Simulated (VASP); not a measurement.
Input of a VASP 6.6.1 run:

INCAR

```
PREC     = Accurate       # precision mode
ENCUT    = 600            # plane-wave cutoff, eV
EDIFF    = 1E-6           # SCF threshold, eV
ISMEAR   = 0              # smearing method
SIGMA    = 0.05           # smearing width, eV
LREAL    = F              # projectors in reciprocal space
LASPH    = T              # aspherical terms in the spheres
NELM     = 120            # most SCF steps
ALGO     = Normal         # electronic algorithm
ISIF     = 2              # what is computed and relaxed
LWAVE    = F              # write WAVECAR
LCHARG   = F              # write CHGCAR
GGA      = PE             # functional
NBANDS   = 16             # bands
GGA_COMPAT= F
```

Contents of KPOINTS:

```
regular mesh
0
Gamma
  4 4 4
```

POSCAR

```
MnO
1.0
    0.0000000000      2.2229500000      2.2229500000
    2.2229500000      0.0000000000      2.2229500000
    2.2229500000      2.2229500000      0.0000000000
Mn O
1 1
Direct
    0.0000000000      0.0000000000      0.0000000000
    0.5000000000      0.5000000000      0.5000000000
```

Potentials or basis: VASP PAW PBE potentials, release 64 (Mn_pv, O).

The run is started by

```sh
$ cat potpaw_PBE.64/Mn_pv/POTCAR potpaw_PBE.64/O/POTCAR > POTCAR
$ mpirun -np 1 vasp_std > vasp.out
```

(1) Estimate the pressure.

Answers

(1) -34.9 GPa.

Caveat: the k points lie up to 0.61 Å⁻¹ apart; an odd number of electrons without spin polarisation forces a metal; a magnetic or distorted state may lie lower; the run has no spin polarisation.

Time and hardware: the PBE single point behind this (2 atoms in its input) needed 9.6 s on one MPI rank of Intel Xeon Platinum 8375C (Ice Lake). The host was shared, so the time is rough.
